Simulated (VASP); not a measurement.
Input of a VASP 6.6.1 run:

The input INCAR:

```
ALGO     = Normal         # electronic algorithm
EDIFF    = 1E-6           # SCF threshold, eV
ENCUT    = 520            # plane-wave cutoff, eV
GGA      = PE             # functional
ISIF     = 2              # what is computed and relaxed
ISMEAR   = 0              # smearing method
LASPH    = True           # aspherical terms in the spheres
LCHARG   = False          # write CHGCAR
LREAL    = False          # projectors in reciprocal space
LWAVE    = False          # write WAVECAR
NBANDS   = 40             # bands
NELM     = 80             # most SCF steps
PREC     = Accurate       # precision mode
SIGMA    = 0.1            # smearing width, eV
```

KPOINTS

```
k-points
0
Gamma
  6 6 10
```

The input POSCAR:

```
ScCdC4N4
1.0
    7.9980014821      0.0000000000      0.0000000000
    0.0000000000      7.9980014821      0.0000000000
    0.0000000000      0.0000000000      3.7167274655
Sc Cd C N
1 1 4 4
Direct
    0.5000000000      0.5000000000      0.0000000000
    0.0000000000      0.0000000000      0.0000000000
    0.2046761392      0.7953238608      0.0000000000
    0.7953238608      0.2046761392      0.0000000000
    0.2046761392      0.2046761392      0.0000000000
    0.7953238608      0.7953238608      0.0000000000
    0.3081408088      0.6918591912      0.0000000000
    0.6918591912      0.3081408088      0.0000000000
    0.3081408088      0.3081408088      0.0000000000
    0.6918591912      0.6918591912      0.0000000000
```

Potentials or basis: VASP PAW PBE potentials, release 64 (Sc_sv, Cd, C, N).

Launch:

```sh
$ cat potpaw_PBE.64/Sc_sv/POTCAR potpaw_PBE.64/Cd/POTCAR potpaw_PBE.64/C/POTCAR potpaw_PBE.64/N/POTCAR > POTCAR
$ mpirun -np 1 vasp_std > vasp.out
```

(1) What does it give for the largest force?

(2) Estimate the band gap on the k mesh.

Results:

(1) 0.357 eV/Å.

(2) zero (an odd number of electrons rules out a gap without spin polarisation).

Caveat: an odd number of electrons without spin polarisation forces a metal; a magnetic or distorted state may lie lower.

Timing: the PBE single point behind this (10 atoms in its input) needed 6.4 min of wall time on one MPI rank of Intel Xeon 6975P-C (Granite Rapids). The host was shared with other jobs.
